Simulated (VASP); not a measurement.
Input of a VASP 6.6.1 run:

The input INCAR:

```
PREC = Accurate
ENCUT = 500
EDIFF = 1E-7
ISMEAR = 1
SIGMA = 0.01
LREAL = False
LASPH = True
NELM = 120
ALGO = Normal
ISIF = 3
LWAVE = False
LCHARG = False
IBRION = 2
NSW = 60
EDIFFG = -0.005
GGA_COMPAT = False
NELMIN = 4
```

KPOINTS

```
regular mesh
0
Gamma
  14 14 14
```

Contents of POSCAR:

```
In
1.0
    2.9844798467      0.0000000000      0.0000000000
    0.0000000000      2.9844798467      0.0000000000
    0.0000000000      0.0000000000      2.9844798467
In
1
Direct
    0.0000000000      0.0000000000      0.0000000000
```

Potentials or basis: VASP PAW LDA potentials, release 64 (In_d).

Command:

```sh
$ cat potpaw_LDA.64/In_d/POTCAR > POTCAR
$ mpirun -np 1 vasp_std > vasp.out
```

**Question.** What does it give for the relaxed cell?

**Answer.** a = 2.972 Å, b = 2.972 Å, c = 2.972 Å, α = 90.00°, β = 90.00°, γ = 90.00°.

**Question.** What does it give for the band gap on the k mesh?

**Answer.** Zero (an odd number of electrons rules out a gap without spin polarisation).

**Question.** Estimate the relaxed volume.

**Answer.** 26.25 Å³/atom.

Final structure:
```cif
data_structure
_symmetry_space_group_name_H-M 'P 1'
_symmetry_Int_Tables_number 1
_cell_length_a 2.9719
_cell_length_b 2.9719
_cell_length_c 2.9719
_cell_angle_alpha 90.000
_cell_angle_beta 90.000
_cell_angle_gamma 90.000
_cell_volume 26.25
loop_
_atom_site_label
_atom_site_type_symbol
_atom_site_fract_x
_atom_site_fract_y
_atom_site_fract_z
_atom_site_occupancy
In1 In 0.00000 0.00000 0.00000 1
```

Caveat: spin-orbit coupling is left out, which moves the levels of the heavy elements.

Timing: the LDA cell relaxation behind this took 37 s on one MPI rank of Intel Xeon 8481C. The host was shared with other jobs, which can slow a run.
